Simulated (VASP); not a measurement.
# GaAs (F-43m) in VASP: single point with LDA

Aim: the single point of GaAs with LDA.

Everything below comes from runs of VASP 6.6.1. Logs are shortened: lines on timing, memory, paths and dates and some standing lists are left out, and cuts for length are marked.

**1. The cell of the first run**

It takes space group F-43m (No. 216, cubic). Conventional cell: a = 5.603 Å, b = 5.603 Å, c = 5.603 Å, α = 90.00°, β = 90.00°, γ = 90.00°. Ga (site symmetry -43m) has 4 As at 2.43 Å within 3.2 Å. As (site symmetry -43m) has 4 Ga at 2.43 Å within 3.2 Å.

**2. Single point, LDA**

INCAR

```
  PREC = Accurate
  ENCUT = 500
  EDIFF = 1E-6
  ISMEAR = 0
  SIGMA = 0.01
  LREAL = F
  LASPH = T
  NELM = 120
  ALGO = Normal
  ISIF = 2
  LWAVE = F
  LCHARG = F
  NBANDS = 16
  GGA_COMPAT = F
```

KPOINTS

```
Automatic mesh
0
Gamma
  12 12 12
```

POSCAR

```
GaAs
1.0
    0.0000000000      2.8016260664      2.8016260664
    2.8016260664      0.0000000000      2.8016260664
    2.8016260664      2.8016260664      0.0000000000
Ga As
1 1
Direct
    0.0000000000      0.0000000000      0.0000000000
    0.2500000000      0.2500000000      0.2500000000
```

Potentials or basis: VASP PAW LDA potentials, release 64 (Ga_d, As).

The run is started by

```sh
> cat potpaw_LDA.64/Ga_d/POTCAR potpaw_LDA.64/As/POTCAR > POTCAR
> mpirun -np 1 vasp_std > vasp.out
```

OUTCAR:

```text
PREC = Accurate
   ENCUT = 500
   EDIFF = 1E-6
   ISMEAR = 0
   LREAL = F
   LASPH = T
   NELM = 120
   ISIF = 2

 ion  position               nearest neighbor table
   1  0.000  0.000  0.000-   2 2.43   2 2.43   2 2.43   2 2.43
   2  0.250  0.250  0.250-   1 2.43   1 2.43   1 2.43   1 2.43

  LATTYP: Found a face centered cubic cell.
 ALAT       =     5.6032521328

  Lattice vectors:

 A1 = (   0.0000000000,   2.8016260664,   2.8016260664)
 A2 = (   2.8016260664,   0.0000000000,   2.8016260664)
 A3 = (   2.8016260664,   2.8016260664,   0.0000000000)

Analysis of symmetry for initial positions (statically):
=====================================================================
 Subroutine PRICEL returns:
 Original cell was already a primitive cell.

 Routine SETGRP: Setting up the symmetry group for a
 face centered cubic supercell.

 Subroutine GETGRP returns: Found 24 space group operations
 (whereof 24 operations were pure point group operations)
 out of a pool of 48 trial point group operations.

The static configuration has the point symmetry T_d .

Analysis of symmetry for dynamics (positions and initial velocities):
=====================================================================
 Subroutine PRICEL returns:
 Original cell was already a primitive cell.

 Routine SETGRP: Setting up the symmetry group for a
 face centered cubic supercell.

 Subroutine GETGRP returns: Found 24 space group operations
 (whereof 24 operations were pure point group operations)
 out of a pool of 48 trial point group operations.

The dynamic configuration has the point symmetry T_d .

 Subroutine INISYM returns: Found 24 space group operations
 (whereof 24 operations are pure point group operations),
 and found     1 'primitive' translations

----------------------------------------------------------------------------------------

                                     Primitive cell

  volume of cell :      43.9805

  direct lattice vectors                    reciprocal lattice vectors
     0.000000000  2.801626066  2.801626066    -0.178467786  0.178467786  0.178467786
     2.801626066  0.000000000  2.801626066     0.178467786 -0.178467786  0.178467786
     2.801626066  2.801626066  0.000000000     0.178467786  0.178467786 -0.178467786

  length of vectors
     3.962097580  3.962097580  3.962097580     0.309115272  0.309115272  0.309115272

  position of ions in fractional coordinates (direct lattice)
     0.000000000  0.000000000  0.000000000
     0.250000000  0.250000000  0.250000000

  ion indices of the primitive-cell ions
   primitive index   ion index
                 1           1
                 2           2

----------------------------------------------------------------------------------------

 KPOINTS: Automatic mesh

Automatic generation of k-mesh.
 Grid dimensions read from file:
 generate k-points for:   12   12   12

 Generating k-lattice:

  Cartesian coordinates                     Fractional coordinates (reciprocal lattice)
    -0.014872315  0.014872315  0.014872315     0.083333333  0.000000000  0.000000000
     0.014872315 -0.014872315  0.014872315     0.000000000  0.083333333  0.000000000
     0.014872315  0.014872315 -0.014872315     0.000000000  0.000000000  0.083333333

  Length of vectors
     0.025759606  0.025759606  0.025759606

  Shift w.r.t. Gamma in fractional coordinates (k-lattice)
     0.000000000  0.000000000  0.000000000

 Subroutine IBZKPT returns following result:
 ===========================================

 Found     72 irreducible k-points:

 Following reciprocal coordinates:
            Coordinates               Weight
  0.000000  0.000000  0.000000      1.000000
  0.083333  0.000000  0.000000      8.000000
  0.166667  0.000000  0.000000      8.000000
  0.250000  0.000000  0.000000      8.000000
  0.333333  0.000000  0.000000      8.000000
  0.416667  0.000000  0.000000      8.000000
[... 16 lines left out ...]
  0.500000  0.166667  0.000000     24.000000
 -0.416667  0.166667  0.000000     24.000000
 [... further k-points ...]
   k-points           NKPTS =     72   k-points in BZ     NKDIM =     72   number of bands    NBANDS=     16
   number of dos      NEDOS =    301   number of ions     NIONS =      2
   total plane-waves  NPLWV =  27000
   dimension x,y,z NGX =    30 NGY =   30 NGZ =   30
   dimension x,y,z NGXF=    60 NGYF=   60 NGZF=   60
   ions per type =               1   1
   NGX,Y,Z   is equivalent  to a cutoff of  12.59, 12.59, 12.59 a.u.
   NGXF,Y,Z  is equivalent  to a cutoff of  25.18, 25.18, 25.18 a.u.
 SYSTEM =  unknown system
   PREC   = accura    normal or accurate (medium, high low for compatibility)
   ISTART =      0    job   : 0-new  1-cont  2-samecut
   ICHARG =      2    charge: 1-file 2-atom 10-const
   ISPIN  =      1    spin polarized calculation?
   LNONCOLLINEAR =      F non collinear calculations
   LSORBIT =      F    spin-orbit coupling
   LASPH  =      T    aspherical Exc in radial PAW
   ENCUT  =  500.0 eV  36.75 Ry    6.06 a.u.   7.22  7.22  7.22*2*pi/ulx,y,z
   NELM   =    120;   NELMIN=  2; NELMDL= -5     # of ELM steps
   EDIFF  = 0.1E-05   stopping-criterion for ELM
   LREAL  =      F    real-space projection
   EDIFFG = 0.1E-04   stopping-criterion for IOM
   NSW    =      0    number of steps for IOM
   IBRION =     -1    ionic relax: 0-MD 1-quasi-New 2-CG
   NFREE  =      0    steps in history (QN), initial steepest desc. (CG)
   ISIF   =      2    stress and relaxation
   ISYM   =      2    0-nonsym 1-usesym 2-fastsym
   POTIM  = 0.5000    time-step for ionic-motion
   TEBEG  =    0.0;   TEEND  =   0.0 temperature during run
   PSTRESS=    0.0 pullay stress
   NELECT =      18.0000    total number of electrons
   NUPDOWN=      -1.0000    fix difference up-down
   EMIN   =  10.00;   EMAX   =-10.00  energy-range for DOS
   EFERMI =   0.00;   METHOD = LEGACY
   ISMEAR =     0;   SIGMA  =   0.01  broadening in eV -4-tet -1-fermi 0-gaus
   EFERMI_NEDOS =   21; number of points for ismear=-14 and -15
   IALGO  =     38    algorithm
   IMIX   =      4    mixing-type and parameters
     AMIX     =   0.40;   BMIX     =  1.00
     AMIX_MAG =   1.60;   BMIX_MAG =  1.00
  volume/ion in A,a.u.               =      21.99       148.40
  Fermi-wavevector in a.u.,A,eV,Ry     =   1.215474  2.296912 20.100919  1.477376
  Thomas-Fermi vector in A             =   2.350859
   LORBIT       =      0    0 simple, 1 ext, 2 COOP (PROOUT), +10 PAW based schemes
   GGA     = CA    functional components
   LHFCALC =     F    Hartree Fock is set to
   AEXX    =    0.0000 exact exchange contribution
   IVDW    =     0    specifies the selected vdW correction
   LEPSILON=     F    determine dielectric tensor
   LRPA    =     F    only Hartree local field effects (RPA)
 non-spin polarized calculation
 Gauss-broadening in eV      SIGMA  =   0.01
  energy-cutoff  :      500.00
  volume of cell :       43.98
 maximum number of plane-waves:      1139
 NGX is ok and might be reduce to    30

 number of electron      18.0000013 magnetization

 Free energy of the ion-electron system (eV)
  ---------------------------------------------------
  ext. energy  EPLUGINS =         0.00000000
  ---------------------------------------------------
  free energy    TOTEN  =        -9.64196556 eV

  energy without entropy =       -9.64196556  energy(sigma->0) =       -9.64196556

 E-fermi :   4.1129     XC(G=0): -10.0317

 val. band max:        4.0602127906   @ k =   0.0000   0.0000   0.0000
 cond. band min:       4.5961291742   @ k =   0.0000   0.0000   0.0000
 fundamental gap:      0.5359163836
 Fermi energy:         4.1128725692

 k-point     1 :       0.0000    0.0000    0.0000
  band No.  band energies     occupation
      1     -10.9179      2.00000
      2     -10.9179      2.00000
      3     -10.9179      2.00000
      4     -10.8330      2.00000
      5     -10.8330      2.00000
      6      -8.9001      2.00000
[... 8 lines left out ...]
     15      14.2995      0.00000
     16      14.2995      0.00000

 k-point     2 :       0.0833    0.0000    0.0000
  band No.  band energies     occupation
      1     -10.9247      2.00000
      2     -10.9161      2.00000
      3     -10.9161      2.00000
      4     -10.8331      2.00000
      5     -10.8331      2.00000
      6      -8.8151      2.00000
[... 8 lines left out ...]
     15      13.7035      0.00000
     16      13.7035      0.00000

 k-point     3 :       0.1667    0.0000    0.0000
  band No.  band energies     occupation
      1     -10.9424      2.00000
      2     -10.9115      2.00000
      3     -10.9115      2.00000
      4     -10.8332      2.00000
      5     -10.8332      2.00000
      6      -8.5674      2.00000
[... 8 lines left out ...]
     15      13.1276      0.00000
     16      13.1276      0.00000

 k-point     4 :       0.2500    0.0000    0.0000
  band No.  band energies     occupation
      1     -10.9645      2.00000
      2     -10.9058      2.00000
      3     -10.9058      2.00000
      4     -10.8327      2.00000
      5     -10.8327      2.00000
      6      -8.1804      2.00000
[... 8 lines left out ...]
     15      13.1094      0.00000
     16      13.1094      0.00000

 k-point     5 :       0.3333    0.0000    0.0000
  band No.  band energies     occupation
      1     -10.9848      2.00000
      2     -10.9009      2.00000
      3     -10.9009      2.00000
      4     -10.8313      2.00000
      5     -10.8313      2.00000
      6      -7.7046      2.00000
[... 8 lines left out ...]
     15      13.7662      0.00000
     16      13.7662      0.00000

 k-point     6 :       0.4167    0.0000    0.0000
  band No.  band energies     occupation
      1     -10.9988      2.00000
      2     -10.8980      2.00000
      3     -10.8980      2.00000
      4     -10.8297      2.00000
      5     -10.8297      2.00000
      6      -7.2545      2.00000
[... 8 lines left out ...]
     15      14.9399      0.00000
     16      14.9399      0.00000

 k-point     7 :       0.5000    0.0000    0.0000
  band No.  band energies     occupation
      1     -11.0037      2.00000
      2     -10.8970      2.00000
      3     -10.8970      2.00000
      4     -10.8289      2.00000
      5     -10.8289      2.00000
      6      -7.0515      2.00000
[... 8 lines left out ...]
     15      16.0118      0.00000
     16      16.0118      0.00000

 k-point     8 :       0.0833    0.0833    0.0000
  band No.  band energies     occupation
      1     -10.9288      2.00000
      2     -10.9145      2.00000
      3     -10.9145      2.00000
      4     -10.8344      2.00000
      5     -10.8321      2.00000
      6      -8.7868      2.00000
[... 8 lines left out ...]
     15      12.9187      0.00000
     16      14.4131      0.00000

 k-point     9 :       0.1667    0.0833    0.0000
  band No.  band energies     occupation
      1     -10.9430      2.00000
      2     -10.9107      2.00000
      3     -10.9099      2.00000
      4     -10.8358      2.00000
      5     -10.8313      2.00000
      6      -8.5934      2.00000
[... 8 lines left out ...]
     15      13.0448      0.00000
     16      14.0650      0.00000
[... 172 lines left out ...]
 k-point    19 :       0.1667    0.1667    0.0000
  band No.  band energies     occupation
      1     -10.9553      2.00000
      2     -10.9051      2.00000
      3     -10.9051      2.00000
      4     -10.8389      2.00000
      5     -10.8296      2.00000
      6      -8.4568      2.00000
[... 8 lines left out ...]
     15      13.6395      0.00000
     16      14.7532      0.00000

 k-point    20 :       0.2500    0.1667    0.0000
  band No.  band energies     occupation
      1     -10.9717      2.00000
      2     -10.8998      2.00000
      3     -10.8988      2.00000
      4     -10.8414      2.00000
      5     -10.8281      2.00000
      6      -8.1688      2.00000
[... 8 lines left out ...]
     15      14.5271      0.00000
     16      14.7511      0.00000

 k-point    21 :       0.3333    0.1667    0.0000
  band No.  band energies     occupation
      1     -10.9880      2.00000
      2     -10.8958      2.00000
      3     -10.8932      2.00000
      4     -10.8421      2.00000
      5     -10.8269      2.00000
      6      -7.7588      2.00000
[... 8 lines left out ...]
     15      14.7800      0.00000
     16      15.0706      0.00000

 k-point    22 :       0.4167    0.1667    0.0000
  band No.  band energies     occupation
      1     -11.0009      2.00000
      2     -10.8936      2.00000
      3     -10.8895      2.00000
      4     -10.8405      2.00000
      5     -10.8264      2.00000
      6      -7.2929      2.00000
[... 8 lines left out ...]
     15      15.0319      0.00000
     16      15.9477      0.00000

 k-point    23 :       0.5000    0.1667    0.0000
  band No.  band energies     occupation
      1     -11.0080      2.00000
      2     -10.8928      2.00000
      3     -10.8882      2.00000
      4     -10.8373      2.00000
      5     -10.8274      2.00000
      6      -6.9171      2.00000
[... 8 lines left out ...]
     15      15.6389      0.00000
     16      16.0393      0.00000

 k-point    24 :      -0.4167    0.1667    0.0000
  band No.  band energies     occupation
      1     -11.0081      2.00000
      2     -10.8930      2.00000
      3     -10.8892      2.00000
      4     -10.8340      2.00000
      5     -10.8301      2.00000
      6      -6.8555      2.00000
[... 8 lines left out ...]
     15      14.4892      0.00000
     16      15.1648      0.00000

 [... further k-points ...]

------------------------ aborting loop because EDIFF is reached ----------------------------------------

  FORCE on cell =-STRESS in cart. coord.  units (eV):
  Direction    XX          YY          ZZ          XY          YZ          ZX
  --------------------------------------------------------------------------------------
  -------------------------------------------------------------------------------------
  Total        0.0865626      0.0865626      0.0865626      0.0000000     -0.0000000     -0.0000000
  in kB        3.1534102      3.1534102      3.1534102      0.0000000     -0.0000000     -0.0000000
  external PRESSURE =       3.1534102 kB  Pullay stress =       0.0000000 kB

 VOLUME and BASIS-vectors are now :
 -----------------------------------------------------------------------------
  energy-cutoff  :      500.00
  volume of cell :       43.98
      direct lattice vectors                 reciprocal lattice vectors
     0.000000000  2.801626066  2.801626066    -0.178467786  0.178467786  0.178467786
     2.801626066  0.000000000  2.801626066     0.178467786 -0.178467786  0.178467786
     2.801626066  2.801626066  0.000000000     0.178467786  0.178467786 -0.178467786

 POSITION                                       TOTAL-FORCE (eV/Angst)
 -----------------------------------------------------------------------------------
      0.00000      0.00000      0.00000         0.000000      0.000000      0.000000
      1.40081      1.40081      1.40081        -0.000000     -0.000000     -0.000000
 -----------------------------------------------------------------------------------
    total drift:                               -0.000000     -0.000000     -0.000000

  FREE ENERGIE OF THE ION-ELECTRON SYSTEM (eV)
  ---------------------------------------------------
  free  energy   TOTEN  =        -9.6419655560 eV

  energy  without entropy=       -9.6419655560  energy(sigma->0) =       -9.64196556
```

Run time: 44 s. Hardware: 1 thread of Intel Xeon 8481C, shared host; peak memory 0.18 GiB.

Results:

```
Free energy            : -9.6420 eV
Pressure               : 0.3 GPa
Band gap on the k mesh : 0.54 eV
```

Levels at points of the mesh, in eV from the valence-band top:
```tsv
k point	band 5	band 6	band 7	band 8	band 9	band 10	band 11	band 12	band 13	band 14
(0.00, 0.00, 0.00)	-14.89	-12.96	0.00	0.00	0.00	0.54	3.68	3.68	3.68	7.43
(0.50, 0.00, 0.00)	-14.89	-11.11	-6.84	-1.19	-1.19	0.94	4.59	4.59	7.59	10.41
(0.50, 0.50, 0.00)	-14.88	-10.34	-7.00	-2.79	-2.79	1.29	1.54	10.26	10.26	11.04
```

Caveat: semilocal functionals underestimate gaps, and a narrow one can read as zero. A k mesh can miss the band edges.
